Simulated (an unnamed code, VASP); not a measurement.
# One calculation of GaN, two programs

```xyz
8
Lattice="-2.2489 -2.2489 0.0000 2.2489 -2.2489 0.0000 0.0000 0.0000 9.4957" Properties=species:S:1:pos:R:3 pbc="T T T"
Ga    0.0000   -2.2489    1.6867
Ga    0.0000    0.0000    3.9356
Ga    0.0000   -2.2489    6.1846
Ga    0.0000    0.0000    8.4335
N    -1.1245   -1.1245    2.8112
N     1.1245   -1.1245    5.0601
N    -1.1245   -1.1245    7.3090
N     1.1245   -1.1245    0.5622
```

Alike in both runs: task single point; functional r2SCAN; k mesh 8 × 8 × 3; occupations gaussian, width 0.05 eV; no spin polarisation.

|  | VASP | unnamed code |
| --- | --- | --- |
| version | VASP 6.6.1 | unnamed code |
| potentials or method | VASP PAW PBE potentials, release 64 (Ga_d, N), cutoff 520 eV | scalar-relativistic, plane waves, PAW |
| valence electrons in the cell | 72 | 72 |

The unnamed code gave:

| Quantity | Value |
| --- | --- |
| gap on the k mesh at the Fermi level (eV) | 0.53 |
| least direct gap on the mesh (eV) | 0.66 |
| pressure (GPa) | -6.1 |
| traceless stress, the component that is largest in VASP (GPa) | -7.45 |
| rms of the force components (eV/Å) | 1.102 |

Question: Which values does VASP return?

Answer: gap on the k mesh at the Fermi level (eV): 0.52; least direct gap on the mesh (eV): 0.65; pressure (GPa): -5.2; traceless stress, the component that is largest in VASP (GPa): -7.35; rms of the force components (eV/Å): 1.121.

VASP's potentials were made for PBE, not for r2SCAN. Atom by atom the forces differ by 0.022 eV/Å (rms over components).

Run times:

|  | VASP | unnamed code |
| --- | --- | --- |
| wall time | not given | 38 s |
| run on | 1 core | 2 threads |
| processor | AMD EPYC 9R45 (Zen 5) | Intel Xeon at 2.5 GHz (Skylake/Cascade Lake) |
| launch command | `mpirun -np 1 vasp_std > vasp.out` | `dft run input.yaml --threads 2 --pin off --max-ram 5120MiB --backend cpu --events-out ev --progress --plain --runs-dir out` |

Each time is that of a single run on a host shared with other jobs, which can slow it. A time includes anything else that the run computed. The unnamed code was a development build.
